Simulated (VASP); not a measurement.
Here is a VASP 6.6.1 calculation.

The input POSCAR:

```
BAs
1.0
    2.9593358611      0.0000000000      0.0000000000
   -1.4796679306      2.5628600341      0.0000000000
    0.0000000000      0.0000000000      8.1342800726
B As
2 2
Direct
    0.3333333333      0.6666666667      0.2500000000
    0.6666666667      0.3333333333      0.7500000000
    0.3333333333      0.6666666667      0.7500000000
    0.6666666667      0.3333333333      0.2500000000
```

Contents of INCAR.step1:

```
ALGO = Normal
EDIFF = 1E-4
ENCUT = 600
GGA = PE
ISMEAR = 0
LASPH = T
LCHARG = F
LREAL = F
LWAVE = T
NELM = 60
PREC = Accurate
SIGMA = 0.1
```

The input INCAR.step2:

```
ALGO = Normal
EDIFF = 1E-6
EDIFFG = -0.05
ENCUT = 600
IBRION = 2
ISIF = 3
ISMEAR = 0
ISTART = 1
LASPH = T
LCHARG = F
LMIXTAU = T
LREAL = F
LWAVE = F
METAGGA = R2SCAN
NELM = 60
NSW = 80
PREC = Accurate
SIGMA = 0.1
```

Contents of KPOINTS:

```
k-points
0
Gamma
  6 6 4
```

Potentials or basis: VASP PAW PBE potentials, release 64 (B, As).

Run with:

```bash
$ cat potpaw_PBE.64/B/POTCAR potpaw_PBE.64/As/POTCAR > POTCAR
$ cp INCAR.step1 INCAR
$ mpirun -np 1 vasp_std > vasp.out
$ cp INCAR.step2 INCAR
$ mpirun -np 1 vasp_std > vasp.out
```

Q: Predict the relaxed volume.

A: 20.44 Å³/atom.

Q: What does it give for the space group after relaxing (to 0.1 Å)?

A: P6_3/mmc (No. 194).

Q: What does it give for the relaxed cell?

A: a = 3.367 Å, b = 3.367 Å, c = 8.327 Å, α = 90.00°, β = 90.00°, γ = 120.00°.

Stress tensor (GPa, compression positive):
```
0.22 0.00 0.00
0.00 0.22 0.00
0.00 0.00 0.35
```

Caveat: the volume moved by over 15 % at a fixed basis, so the end points are rough; the PAW data sets were made with another functional, which shifts forces and pressure a little.

Timing: the r2SCAN cell relaxation behind this (4 atoms in its input) took 18 min of wall time on one MPI rank of Intel Xeon Platinum 8175M (Skylake/Cascade Lake). The host was shared, so the time is rough.
